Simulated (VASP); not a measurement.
# AlSi16 (a cell with a defect) in VASP: single point with PBE

Aim: the single point of AlSi16 (a cell with a defect) with PBE.

Everything below comes from runs of VASP 6.6.1. Logs are shortened: lines on timing, memory, paths and dates and some standing lists are left out, and cuts for length are marked.

## (1) The cell of the first run

The cell holds a defect, 17 atoms: a = 7.679 Å, b = 7.679 Å, c = 7.679 Å, α = 60.00°, β = 60.00°, γ = 60.00°.

## (2) Single point, PBE, collinear spin

Contents of INCAR:

```
ALGO = Normal ; EDIFF = 1E-6
ENCUT = 520 ; GGA = PE
ISIF = 2 ; ISMEAR = -1
ISPIN = 2 ; LASPH = True
LCHARG = True ; LELF = True
LORBIT = 11 ; LREAL = Auto
LVHAR = True ; LWAVE = False
MAGMOM = 0 0 0 0 0 0 0 0 0 0 0 0 0 0 0 0 1 ; NBANDS = 52
NELM = 150 ; PREC = Accurate
SIGMA = 0.05
```

Contents of KPOINTS:

```
k-points
0
Gamma
  2 2 2
```

Contents of POSCAR:

```
AlSi16
1.0
    0.0000000000      5.4300000000      5.4300000000
    5.4300000000      0.0000000000      5.4300000000
    5.4300000000      5.4300000000      0.0000000000
Si Al
16 1
Direct
    0.0281675875     -0.0400276243      0.0010405157
   -0.0173480663      0.2316022099      0.1407366483
   -0.0155893186     -0.0194751381      0.5117771639
    0.1619981584      0.1429189687      0.5822375691
    0.0019244936      0.5802302026     -0.0271362799
    0.1817311234      0.5888029466      0.1446593002
    0.0096316759      0.5118047882      0.5038674033
    0.1527532228      0.6448158379      0.6222744015
    0.3120994475      0.2698895028     -0.0555064457
    0.6489410681      0.0453683241      0.1705616943
    0.5107458564     -0.0280018416      0.5606906077
    0.6214364641      0.0251381215      0.7587661142
    0.5820441989      0.4133701657     -0.0104972376
    0.6548342541      0.6386832413      0.0732688766
    0.5360773481      0.4002209945      0.4780294659
    0.6236003683      0.5955156538      0.6179097606
    0.3846500921      0.8783701657      0.2919981584
```

Potentials or basis: VASP PAW PBE potentials, release 64 (Si, Al).

Run with:

```bash
cat potpaw_PBE.64/Si/POTCAR potpaw_PBE.64/Al/POTCAR > POTCAR
mpirun -np 1 vasp_std > vasp.out
```

OUTCAR:

```text
EDIFF = 1E-6
   ENCUT = 520
   GGA = PE
   ISIF = 2
   ISMEAR = -1
   ISPIN = 2
   LASPH = True
   LORBIT = 11
   LREAL = Auto
   NELM = 150
   PREC = Accurate

 ion  position               nearest neighbor table
   1  0.028  0.960  0.001-   6 2.35  10 2.40   2 2.60   4 2.64   5 3.14
   2  0.983  0.232  0.141-   9 2.29   5 2.37   3 2.52   1 2.60  14 2.86  17 3.21
   3  0.984  0.981  0.512-   8 2.15  12 2.43   2 2.52  17 2.58   4 2.61
   4  0.162  0.143  0.582-  11 2.28   7 2.33   3 2.61   1 2.64  17 3.04
   5  0.002  0.580  0.973-   8 2.23  14 2.23   2 2.37   6 2.38   9 2.39   1 3.14
   6  0.182  0.589  0.145-   7 2.28   1 2.35   5 2.38  13 2.55   9 3.02
   7  0.010  0.512  0.504-   6 2.28   4 2.33  16 2.46   8 2.48
   8  0.153  0.645  0.622-   3 2.15   5 2.23   7 2.48  15 2.59  17 2.64   9 2.88
   9  0.312  0.270  0.944-   2 2.29   5 2.39  12 2.46  17 2.87   8 2.88  15 2.96  13 3.00   6 3.02
                            10 3.12
  10  0.649  0.045  0.171-  13 2.35   1 2.40  17 2.48  11 2.48   9 3.12
  11  0.511  0.972  0.561-   4 2.28  12 2.34  16 2.43  10 2.48  15 3.11  17 3.14
  12  0.621  0.025  0.759-  11 2.34   3 2.43   9 2.46  15 2.59  14 2.72
  13  0.582  0.413  0.990-  10 2.35  16 2.40  14 2.48   6 2.55   9 3.00
  14  0.655  0.639  0.073-   5 2.23  13 2.48  17 2.51  15 2.64  12 2.72   2 2.86
  15  0.536  0.400  0.478-  12 2.59   8 2.59  14 2.64  16 2.68   9 2.96  17 3.00  11 3.11
  16  0.624  0.596  0.618-  13 2.40  11 2.43   7 2.46  15 2.68  17 3.09
  17  0.385  0.878  0.292-  10 2.48  14 2.51   3 2.58   8 2.64   9 2.87  15 3.00   4 3.04  16 3.09
                            11 3.14   2 3.21

  LATTYP: Found a face centered cubic cell.
 ALAT       =    10.8600000000

  Lattice vectors:

 A1 = (   0.0000000000,   5.4300000000,   5.4300000000)
 A2 = (   5.4300000000,   0.0000000000,   5.4300000000)
 A3 = (   5.4300000000,   5.4300000000,   0.0000000000)

Analysis of symmetry for initial positions (statically):
=====================================================================
 Subroutine PRICEL returns:
 Original cell was already a primitive cell.

 Routine SETGRP: Setting up the symmetry group for a
 face centered cubic supercell.

 Subroutine GETGRP returns: Found  1 space group operations
 (whereof  1 operations were pure point group operations)
 out of a pool of 48 trial point group operations.

The static configuration has the point symmetry C_1 .

Analysis of symmetry for dynamics (positions and initial velocities):
=====================================================================
 Subroutine PRICEL returns:
 Original cell was already a primitive cell.

 Routine SETGRP: Setting up the symmetry group for a
 face centered cubic supercell.

 Subroutine GETGRP returns: Found  1 space group operations
 (whereof  1 operations were pure point group operations)
 out of a pool of 48 trial point group operations.

The dynamic configuration has the point symmetry C_1 .

Analysis of structural, dynamic, and magnetic symmetry:
=====================================================================
 Subroutine PRICEL returns:
 Original cell was already a primitive cell.

 Routine SETGRP: Setting up the symmetry group for a
 face centered cubic supercell.

 Subroutine GETGRP returns: Found  1 space group operations
 (whereof  1 operations were pure point group operations)
 out of a pool of 48 trial point group operations.

The overall configuration has the point symmetry C_1 .

 Subroutine INISYM returns: Found  1 space group operations
 (whereof  1 operations are pure point group operations),
 and found     1 'primitive' translations

----------------------------------------------------------------------------------------

                                     Primitive cell

  volume of cell :     320.2060

  direct lattice vectors                    reciprocal lattice vectors
     0.000000000  5.430000000  5.430000000    -0.092081031  0.092081031  0.092081031
     5.430000000  0.000000000  5.430000000     0.092081031 -0.092081031  0.092081031
     5.430000000  5.430000000  0.000000000     0.092081031  0.092081031 -0.092081031

[... 80 lines left out ...]
   total plane-waves  NPLWV = 216000
   dimension x,y,z NGX =    60 NGY =   60 NGZ =   60
   dimension x,y,z NGXF=   120 NGYF=  120 NGZF=  120
   ions per type =              16   1
   NGX,Y,Z   is equivalent  to a cutoff of  12.99, 12.99, 12.99 a.u.
   NGXF,Y,Z  is equivalent  to a cutoff of  25.98, 25.98, 25.98 a.u.
 SYSTEM =  unknown system
   PREC   = accura    normal or accurate (medium, high low for compatibility)
   ISTART =      0    job   : 0-new  1-cont  2-samecut
   ICHARG =      2    charge: 1-file 2-atom 10-const
   ISPIN  =      2    spin polarized calculation?
   LNONCOLLINEAR =      F non collinear calculations
   LSORBIT =      F    spin-orbit coupling
   LASPH  =      T    aspherical Exc in radial PAW
   ENCUT  =  520.0 eV  38.22 Ry    6.18 a.u.  14.28 14.28 14.28*2*pi/ulx,y,z
   NELM   =    150;   NELMIN=  2; NELMDL= -5     # of ELM steps
   EDIFF  = 0.1E-05   stopping-criterion for ELM
   LREAL  =      T    real-space projection
   EDIFFG = 0.1E-04   stopping-criterion for IOM
   NSW    =      0    number of steps for IOM
   IBRION =     -1    ionic relax: 0-MD 1-quasi-New 2-CG
   NFREE  =      0    steps in history (QN), initial steepest desc. (CG)
   ISIF   =      2    stress and relaxation
   ISYM   =      2    0-nonsym 1-usesym 2-fastsym
   POTIM  = 0.5000    time-step for ionic-motion
   TEBEG  =    0.0;   TEEND  =   0.0 temperature during run
   PSTRESS=    0.0 pullay stress
   NELECT =      67.0000    total number of electrons
   NUPDOWN=      -1.0000    fix difference up-down
   EMIN   =  10.00;   EMAX   =-10.00  energy-range for DOS
   EFERMI =   0.00;   METHOD = LEGACY
   ISMEAR =    -1;   SIGMA  =   0.05  broadening in eV -4-tet -1-fermi 0-gaus
   EFERMI_NEDOS =   21; number of points for ismear=-14 and -15
   IALGO  =     38    algorithm
   IMIX   =      4    mixing-type and parameters
     AMIX     =   0.40;   BMIX     =  1.00
     AMIX_MAG =   1.60;   BMIX_MAG =  1.00
  volume/ion in A,a.u.               =      18.84       127.11
  Fermi-wavevector in a.u.,A,eV,Ry     =   0.971904  1.836632 12.852022  0.944597
  Thomas-Fermi vector in A             =   2.102159
   LORBIT       =     11    0 simple, 1 ext, 2 COOP (PROOUT), +10 PAW based schemes
   GGA     = PE    functional components
   LHFCALC =     F    Hartree Fock is set to
   AEXX    =    0.0000 exact exchange contribution
   IVDW    =     0    specifies the selected vdW correction
   LEPSILON=     F    determine dielectric tensor
   LRPA    =     F    only Hartree local field effects (RPA)
 spin polarized calculation
  energy-cutoff  :      520.00
  volume of cell :      320.21
 maximum number of plane-waves:      8646
 NGX is ok and might be reduce to    60

 number of electron      66.9999999 magnetization      -0.0000197

 number of electron      66.9999999 magnetization       0.0000458

 Free energy of the ion-electron system (eV)
  ---------------------------------------------------
  ext. energy  EPLUGINS =         0.00000000
  ---------------------------------------------------
  free energy    TOTEN  =       -82.63747589 eV

  energy without entropy =      -82.57852265  energy(sigma->0) =      -82.60799927

 E-fermi :   6.4915     XC(G=0):  -9.8060

 val. band max:        6.4824378565   @ k =   0.5000   0.0000   0.5000
 cond. band min:       6.5500052157   @ k =   0.5000   0.5000   0.5000
 fundamental gap:      0.0675673591
 Fermi energy:         6.4914567947

 spin component 1

 k-point     1 :       0.0000    0.0000    0.0000
  band No.  band energies     occupation
      1      -5.9903      1.00000
      2      -3.9212      1.00000
      3      -3.4720      1.00000
      4      -3.1115      1.00000
      5      -2.6336      1.00000
      6      -2.3151      1.00000
[... 373 lines left out ...]
     44       9.9866      0.00000
     45      10.0252      0.00000
 Fermi energy:         6.4914567947

 spin component 2

 k-point     1 :       0.0000    0.0000    0.0000
  band No.  band energies     occupation
      1      -5.9903      1.00000
      2      -3.9212      1.00000
      3      -3.4720      1.00000
      4      -3.1115      1.00000
      5      -2.6336      1.00000
      6      -2.3151      1.00000
[... 373 lines left out ...]
     44       9.9866      0.00000
     45      10.0252      0.00000
 [bands above 45 left out]

------------------------ aborting loop because EDIFF is reached ----------------------------------------

  FORCE on cell =-STRESS in cart. coord.  units (eV):
  Direction    XX          YY          ZZ          XY          YZ          ZX
  --------------------------------------------------------------------------------------
  -------------------------------------------------------------------------------------
  Total        0.1264031      1.9108428      1.2384821     -5.7221659     -1.5926115     -1.1196354
  in kB        0.6324686      9.5610603      6.1968480    -28.6313313     -7.9687636     -5.6021884
  external PRESSURE =       5.4634590 kB  Pullay stress =       0.0000000 kB

 VOLUME and BASIS-vectors are now :
 -----------------------------------------------------------------------------
  energy-cutoff  :      520.00
  volume of cell :      320.21
      direct lattice vectors                 reciprocal lattice vectors
     0.000000000  5.430000000  5.430000000    -0.092081031  0.092081031  0.092081031
     5.430000000  0.000000000  5.430000000     0.092081031 -0.092081031  0.092081031
     5.430000000  5.430000000  0.000000000     0.092081031  0.092081031 -0.092081031

 POSITION                                       TOTAL-FORCE (eV/Angst)
 -----------------------------------------------------------------------------------
      5.21830      0.15860      5.36560         0.402392     -0.870225      0.992769
      2.02180      6.10000      6.59340        -0.579582      0.568141     -2.358999
      8.10320      8.12430     10.66960         2.356755     -1.754375      2.107416
      3.93760      4.04120      1.65570         0.477866      0.193605     -2.202306
      8.43330      5.29310      3.16110         1.272753      0.941551      0.544408
      3.98270      1.77230      4.18400        -0.786712     -0.031872      1.112766
[... 9 lines left out ...]
      6.58890      6.74140      6.61980        -0.931709      0.231309     -0.072525
      6.35510      3.67420      6.85820        -0.055553     -0.185805      0.183632
 -----------------------------------------------------------------------------------
    total drift:                               -0.002218     -0.000889     -0.000043

  FREE ENERGIE OF THE ION-ELECTRON SYSTEM (eV)
  ---------------------------------------------------
  free  energy   TOTEN  =       -82.6374758851 eV

  energy  without entropy=      -82.5785226466  energy(sigma->0) =      -82.60799927

 total charge

# of ion       s       p       d       tot
------------------------------------------
    1        0.781   0.810   0.000   1.592
    2        0.811   0.815   0.000   1.626
    3        0.791   0.865   0.000   1.655
    4        0.760   0.877   0.000   1.637
    5        0.780   0.946   0.000   1.725
    6        0.763   0.893   0.000   1.656
[... 9 lines left out ...]
   16        0.761   0.842   0.000   1.603
   17        0.451   0.316   0.000   0.766
--------------------------------------------------
tot         13.015  13.906   0.000  26.922

 magnetization (x)

# of ion       s       p       d       tot
------------------------------------------
    1        0.000   0.000   0.000   0.000
    2        0.000   0.000   0.000   0.000
    3        0.000   0.000   0.000   0.000
    4       -0.000  -0.000   0.000  -0.000
    5        0.000   0.000   0.000   0.000
    6        0.000   0.000   0.000   0.000
[... 9 lines left out ...]
   16       -0.000  -0.000   0.000  -0.000
   17        0.000   0.000   0.000   0.000
--------------------------------------------------
tot          0.000   0.000   0.000   0.000
```

Wall time 4.5 min (1 thread of Intel Xeon 6975P-C (Granite Rapids), shared host); peak memory 0.69 GiB.

What came out:

```yaml
Free_energy: -82.6375 eV
Pressure: 0.5 GPa
Largest_force: 3.818 eV/Å
Net_moment: 0.00 μB per cell
Valence_electrons_inside_the_program's_atomic_spheres: Si 1.59, 1.63, 1.66, 1.64, 1.73, 1.70, 1.62, 1.65, 1.61, 1.53, 1.60 (each value once); Al 0.77
```

Forces in eV/Å, atoms in the order of the input:
```
Si   0.402 -0.870  0.993
Si  -0.580  0.568 -2.359
Si   2.357 -1.754  2.107
Si   0.478  0.194 -2.202
Si   1.273  0.942  0.544
Si  -0.787 -0.032  1.113
Si   0.815  0.128 -0.534
Si  -3.580  0.890 -0.984
Si  -0.921  1.116  0.937
Si   0.178  0.452  0.465
Si  -1.240 -0.137  0.297
Si  -0.141  0.021 -0.159
Si   1.327 -1.052 -0.093
Si   0.181 -0.867 -1.154
Si   1.225  0.356  0.918
Si  -0.932  0.231 -0.073
Al  -0.056 -0.186  0.184
```

Stress tensor (GPa, compression positive):
```
 0.06 -2.86 -0.56
-2.86  0.96 -0.80
-0.56 -0.80  0.62
```

Caveat: the k points lie up to 0.50 Å⁻¹ apart; the atoms stand as in a frame of molecular dynamics.
